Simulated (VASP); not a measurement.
# Mo7S10 (P1) in VASP: single point with PBE+D3(BJ)

Aim: the single point of Mo7S10 with PBE+D3(BJ).

Program: VASP 6.6.1. These are calculated values, not measurements. Logs are shortened: lines on timing, memory, paths and dates and some standing lists are left out, and cuts for length are marked.

## 1. The cell of the first run

The typed cell holds 17 atoms: a = 7.822 Å, b = 7.329 Å, c = 7.995 Å, α = 58.36°, β = 61.27°, γ = 63.98°.

## 2. Single point, PBE+D3(BJ)

Contents of INCAR:

```
ALGO = Normal
EDIFF = 1E-6
ENCUT = 520
GGA = PE
ISIF = 2
ISMEAR = 0
ISYM = 0
IVDW = 12
LASPH = T
LCHARG = F
LREAL = Auto
LWAVE = F
NBANDS = 93
NELM = 100
PREC = Accurate
SIGMA = 0.1
```

Contents of KPOINTS:

```
Automatic mesh
0
Gamma
  2 2 2
  0.5 0.5 0.5
```

Contents of POSCAR:

```
Mo7S10
1.0
    1.2617748389      4.5709030062     -6.2208784263
    2.4559474962     -3.3746346660     -6.0245503008
   -4.6179293244     -0.9383971623     -6.4581690847
Mo S
7 10
Direct
    0.3700737249      0.8915913851      0.7116015867
    0.6444133794      0.4447036193      0.8878679355
    0.1371115476      0.3100565900      0.5605990834
    0.8398596532      0.6933258683      0.4786492482
    0.2539606525      0.5984438599      0.1433554722
    0.5951334662      0.1175265132      0.3127828499
    0.9754064402      0.0780332534     -0.0328702645
    0.6512252755      0.0788202395      1.0053125310
    0.3242370123      0.5134098810      0.8726696565
    0.0570810691      0.9736688933      0.6928437745
    0.5360991850      0.7664032804      0.4379377938
    0.9706101910      0.4519109062      0.3149368264
    0.4488200131      0.2326408622      0.5921981591
    0.9066566080      0.0458916381      0.3232552545
    0.5750603514      0.5170463351      0.1624444862
    0.2932436888      0.9474272770      0.0188309305
    0.9729705158      0.4983564309      0.7817589578
```

Potentials or basis: VASP PAW PBE potentials, release 64 (Mo_sv, S).

Launch:

```
cat potpaw_PBE.64/Mo_sv/POTCAR potpaw_PBE.64/S/POTCAR > POTCAR
mpirun -np 1 vasp_std > vasp.out
```

OUTCAR:

```text
EDIFF = 1E-6
   ENCUT = 520
   GGA = PE
   ISIF = 2
   ISMEAR = 0
   ISYM = 0
   IVDW = 12
   LASPH = T
   LREAL = Auto
   NELM = 100
   PREC = Accurate
 IVDW          = 12

 ion  position               nearest neighbor table
   1  0.370  0.892  0.712-  10 2.31  11 2.38  13 2.41  16 2.45   9 2.48   3 2.74   6 2.76   5 2.88
                             7 2.96   2 3.04   4 3.26
   2  0.644  0.445  0.888-  15 2.28   8 2.31   9 2.38  17 2.43   4 2.78   7 2.83   5 2.86   6 2.91
                             1 3.04
   3  0.137  0.310  0.561-  17 2.35  13 2.36  10 2.36  12 2.40   7 2.68   1 2.74   4 2.74   5 2.79
                             6 3.23
   4  0.840  0.693  0.479-  12 2.33  11 2.34  14 2.38  17 2.55   3 2.74   2 2.78   6 2.83   5 3.13
                             1 3.26   7 3.49
   5  0.254  0.598  0.143-   9 2.31  16 2.31  12 2.36  15 2.38   3 2.79   2 2.86   1 2.88   4 3.13
                             7 3.18   6 3.40
   6  0.595  0.118  0.313-  14 2.29  13 2.38  11 2.39   8 2.43  15 2.48   1 2.76   4 2.83   2 2.91
                             7 2.96   3 3.23   5 3.40
   7  0.975  0.078  0.967-  16 2.40   8 2.40  10 2.41  14 2.53  17 2.62   3 2.68   2 2.83   1 2.96
                             6 2.96   5 3.18   4 3.49
   8  0.651  0.079  0.005-   2 2.31   7 2.40   6 2.43
   9  0.324  0.513  0.873-   5 2.31   2 2.38   1 2.48
  10  0.057  0.974  0.693-   1 2.31   3 2.36   7 2.41
  11  0.536  0.766  0.438-   4 2.34   1 2.38   6 2.39
  12  0.971  0.452  0.315-   4 2.33   5 2.36   3 2.40
  13  0.449  0.233  0.592-   3 2.36   6 2.38   1 2.41
  14  0.907  0.046  0.323-   6 2.29   4 2.38   7 2.53
  15  0.575  0.517  0.162-   2 2.28   5 2.38   6 2.48
  16  0.293  0.947  0.019-   5 2.31   7 2.40   1 2.45
  17  0.973  0.498  0.782-   3 2.35   2 2.43   4 2.55   7 2.62

IMPORTANT INFORMATION: All symmetrisations will be switched off!
NOSYMM: (Re-)initialisation of all symmetry stuff for point group C_1.

----------------------------------------------------------------------------------------

                                     Primitive cell

  volume of cell :     331.3134

  direct lattice vectors                    reciprocal lattice vectors
     1.261774839  4.570903006 -6.220878426     0.048716839  0.131844576 -0.053992624
     2.455947496 -3.374634666 -6.024550301     0.106718659 -0.111303481 -0.060136603
    -4.617929324 -0.938397162 -6.458169085    -0.146480132 -0.023169982 -0.046734989

  length of vectors
     7.822055895  7.329054752  7.994611210     0.150570668  0.165510568  0.155490952

  position of ions in fractional coordinates (direct lattice)
     0.370073725  0.891591385  0.711601587
     0.644413379  0.444703619  0.887867935
     0.137111548  0.310056590  0.560599083
     0.839859653  0.693325868  0.478649248
     0.253960652  0.598443860  0.143355472
     0.595133466  0.117526513  0.312782850
[... 9 lines left out ...]
     0.293243689  0.947427277  0.018830931
     0.972970516  0.498356431  0.781758958

  ion indices of the primitive-cell ions
   primitive index   ion index
                 1           1
                 2           2
                 3           3
                 4           4
                 5           5
                 6           6
[... 9 lines left out ...]
                16          16
                17          17

----------------------------------------------------------------------------------------

 KPOINTS: Automatic mesh

Automatic generation of k-mesh.
 Grid dimensions read from file:
 generate k-points for:    2    2    2

 Generating k-lattice:

  Cartesian coordinates                     Fractional coordinates (reciprocal lattice)
     0.024358419  0.065922288 -0.026996312     0.500000000  0.000000000 -0.000000000
     0.053359329 -0.055651741 -0.030068302     0.000000000  0.500000000 -0.000000000
    -0.073240066 -0.011584991 -0.023367494     0.000000000 -0.000000000  0.500000000

  Length of vectors
     0.075285334  0.082755284  0.077745476

  Shift w.r.t. Gamma in fractional coordinates (k-lattice)
     0.500000000  0.500000000  0.500000000

 Subroutine IBZKPT returns following result:
 ===========================================

 Found      4 irreducible k-points:

 Following reciprocal coordinates:
            Coordinates               Weight
  0.250000  0.250000  0.250000      2.000000
 -0.250000  0.250000  0.250000      2.000000
  0.250000 -0.250000  0.250000      2.000000
 -0.250000 -0.250000  0.250000      2.000000
   k-points           NKPTS =      4   k-points in BZ     NKDIM =      4   number of bands    NBANDS=     93
   number of dos      NEDOS =    301   number of ions     NIONS =     17
   total plane-waves  NPLWV = 201600
   dimension x,y,z NGX =    60 NGY =   56 NGZ =   60
   dimension x,y,z NGXF=   120 NGYF=  112 NGZF=  120
   ions per type =               7  10
   NGX,Y,Z   is equivalent  to a cutoff of  12.75, 12.70, 12.48 a.u.
   NGXF,Y,Z  is equivalent  to a cutoff of  25.50, 25.41, 24.95 a.u.
 SYSTEM =  unknown system
   PREC   = accura    normal or accurate (medium, high low for compatibility)
   ISTART =      0    job   : 0-new  1-cont  2-samecut
   ICHARG =      2    charge: 1-file 2-atom 10-const
   ISPIN  =      1    spin polarized calculation?
   LNONCOLLINEAR =      F non collinear calculations
   LSORBIT =      F    spin-orbit coupling
   LASPH  =      T    aspherical Exc in radial PAW
   ENCUT  =  520.0 eV  38.22 Ry    6.18 a.u.  14.54 13.63 14.86*2*pi/ulx,y,z
   NELM   =    100;   NELMIN=  2; NELMDL= -5     # of ELM steps
   EDIFF  = 0.1E-05   stopping-criterion for ELM
   LREAL  =      T    real-space projection
   EDIFFG = 0.1E-04   stopping-criterion for IOM
   NSW    =      0    number of steps for IOM
   IBRION =     -1    ionic relax: 0-MD 1-quasi-New 2-CG
   NFREE  =      0    steps in history (QN), initial steepest desc. (CG)
   ISIF   =      2    stress and relaxation
   ISYM   =      0    0-nonsym 1-usesym 2-fastsym
   POTIM  = 0.5000    time-step for ionic-motion
   TEBEG  =    0.0;   TEEND  =   0.0 temperature during run
   PSTRESS=    0.0 pullay stress
   NELECT =     158.0000    total number of electrons
   NUPDOWN=      -1.0000    fix difference up-down
   EMIN   =  10.00;   EMAX   =-10.00  energy-range for DOS
   EFERMI =   0.00;   METHOD = LEGACY
   ISMEAR =     0;   SIGMA  =   0.10  broadening in eV -4-tet -1-fermi 0-gaus
   EFERMI_NEDOS =   21; number of points for ismear=-14 and -15
   IALGO  =     38    algorithm
   IMIX   =      4    mixing-type and parameters
     AMIX     =   0.40;   BMIX     =  1.00
     AMIX_MAG =   1.60;   BMIX_MAG =  1.00
  volume/ion in A,a.u.               =      19.49       131.52
  Fermi-wavevector in a.u.,A,eV,Ry     =   1.279030  2.417017 22.258026  1.635919
  Thomas-Fermi vector in A             =   2.411539
   LORBIT       =      0    0 simple, 1 ext, 2 COOP (PROOUT), +10 PAW based schemes
   GGA     = PE    functional components
   LHFCALC =     F    Hartree Fock is set to
   AEXX    =    0.0000 exact exchange contribution
   IVDW    =    12    specifies the selected vdW correction
   LEPSILON=     F    determine dielectric tensor
   LRPA    =     F    only Hartree local field effects (RPA)
 non-spin polarized calculation
 Gauss-broadening in eV      SIGMA  =   0.10
  energy-cutoff  :      520.00
  volume of cell :      331.31
 maximum number of plane-waves:      8931
 NGX is ok and might be reduce to    60
   NGX = 29   NGY = 27   NGZ = 29

 number of electron     158.0000000 magnetization

 Free energy of the ion-electron system (eV)
  ---------------------------------------------------
  ext. energy  EPLUGINS =         0.00000000
  ---------------------------------------------------
  free energy    TOTEN  =      -126.68468167 eV

  energy without entropy =     -126.67657826  energy(sigma->0) =     -126.68062997

 E-fermi :   6.8657     XC(G=0): -10.3895

 val. band max:        6.7474909274   @ k =   0.2500   0.2500   0.2500
 cond. band min:       7.0026535244   @ k =  -0.2500  -0.2500   0.2500
 fundamental gap:      0.2551625969
 Fermi energy:         6.8656986988

 k-point     1 :       0.2500    0.2500    0.2500
  band No.  band energies     occupation
      1     -54.4834      2.00000
      2     -54.4256      2.00000
      3     -54.3546      2.00000
      4     -54.2735      2.00000
      5     -54.2393      2.00000
      6     -54.1933      2.00000
[... 83 lines left out ...]
     90       9.1049      0.00000
     91       9.1967      0.00000

 k-point     2 :      -0.2500    0.2500    0.2500
  band No.  band energies     occupation
      1     -54.4793      2.00000
      2     -54.4314      2.00000
      3     -54.3527      2.00000
      4     -54.2736      2.00000
      5     -54.2423      2.00000
      6     -54.1902      2.00000
[... 83 lines left out ...]
     90       8.9242      0.00000
     91       9.0788      0.00000

 k-point     3 :       0.2500   -0.2500    0.2500
  band No.  band energies     occupation
      1     -54.4803      2.00000
      2     -54.4272      2.00000
      3     -54.3555      2.00000
      4     -54.2767      2.00000
      5     -54.2407      2.00000
      6     -54.1910      2.00000
[... 83 lines left out ...]
     90       8.9827      0.00000
     91       9.1527      0.00000

 k-point     4 :      -0.2500   -0.2500    0.2500
  band No.  band energies     occupation
      1     -54.4777      2.00000
      2     -54.4327      2.00000
      3     -54.3517      2.00000
      4     -54.2743      2.00000
      5     -54.2467      2.00000
      6     -54.1868      2.00000
[... 83 lines left out ...]
     90       9.0658      0.00000
     91       9.2110      0.00000
 [bands above 91 left out]

------------------------ aborting loop because EDIFF is reached ----------------------------------------

 Edisp (eV)   -6.85618

 E8    (eV) :    -2.8211

  FORCE on cell =-STRESS in cart. coord.  units (eV):
  Direction    XX          YY          ZZ          XY          YZ          ZX
  --------------------------------------------------------------------------------------
  -------------------------------------------------------------------------------------
  Total      -0.05596    -0.02528    -0.17798    -0.04497    -0.03591     0.01542
  in kB      -0.27064    -0.12227    -0.86068    -0.21746    -0.17364     0.07459
  external pressure =       -0.42 kB  Pullay stress =        0.00 kB

 VOLUME and BASIS-vectors are now :
 -----------------------------------------------------------------------------
  energy-cutoff  :      520.00
  volume of cell :      331.31
      direct lattice vectors                 reciprocal lattice vectors
     1.261774839  4.570903006 -6.220878426     0.048716839  0.131844576 -0.053992624
     2.455947496 -3.374634666 -6.024550301     0.106718659 -0.111303481 -0.060136603
    -4.617929324 -0.938397162 -6.458169085    -0.146480132 -0.023169982 -0.046734989

 POSITION                                       TOTAL-FORCE (eV/Angst)
 -----------------------------------------------------------------------------------
     -0.62947     -1.98499    -12.26926        -0.024678     -0.005926     -0.003736
     -2.19484      0.61167    -12.42196        -0.001236      0.006640     -0.012638
     -1.65432     -0.94567     -6.34135         0.022877      0.004585     -0.014132
      0.55212      1.05003    -12.49284        -0.004978     -0.010504      0.005921
      1.12818     -0.99322     -6.11103         0.021304     -0.008846     -0.006902
     -0.40485      2.03017     -6.43030         0.008592     -0.003553      0.012377
[... 9 lines left out ...]
      2.60988     -1.87450     -7.65367        -0.009585      0.006348      0.013978
     -1.15850      2.03198    -14.10384         0.016215      0.017916      0.002407
 -----------------------------------------------------------------------------------
    total drift:                                0.000338     -0.000962     -0.000013

  FREE ENERGIE OF THE ION-ELECTRON SYSTEM (eV)
  ---------------------------------------------------
  free  energy   TOTEN  =      -133.5408647937 eV

  energy  without entropy=     -133.5327613809  energy(sigma->0) =     -133.53681309
```

Run time: 3.2 min. Hardware: 1 thread of Intel Xeon Platinum 8488C (Sapphire Rapids), shared host; peak memory 0.47 GiB.

Results:

- Free energy: -133.5409 eV
- Pressure: 0.0 GPa
- Largest force: 0.046 eV/Å
- Band gap on the k mesh: 0.26 eV (least direct gap 0.31 eV)
- Dispersion energy per atom: -0.403 eV

Forces in eV/Å, atoms in the order of the input:
```
Mo  -0.025 -0.006 -0.004
Mo  -0.001  0.007 -0.013
Mo   0.023  0.005 -0.014
Mo  -0.005 -0.011  0.006
Mo   0.021 -0.009 -0.007
Mo   0.009 -0.004  0.012
Mo  -0.045  0.007  0.007
S    0.004 -0.004 -0.014
S    0.000 -0.009 -0.002
S   -0.004  0.017 -0.006
S    0.014  0.002  0.003
S   -0.007 -0.011 -0.001
S    0.000 -0.002  0.011
S    0.006 -0.004  0.005
S    0.004 -0.001  0.000
S   -0.010  0.006  0.014
S    0.016  0.018  0.002
```

Levels at points of the mesh, in eV from the valence-band top:
```csv
k point,band 76,band 77,band 78,band 79,band 80,band 81,band 82,band 83
"(0.25, 0.25, 0.25)",-0.80,-0.63,-0.41,0.00,0.31,0.48,0.61,0.96
```

Caveat: semilocal functionals underestimate gaps, and a narrow one can read as zero; a shifted mesh leaves out Γ, where band edges can lie. A k mesh can miss the band edges.
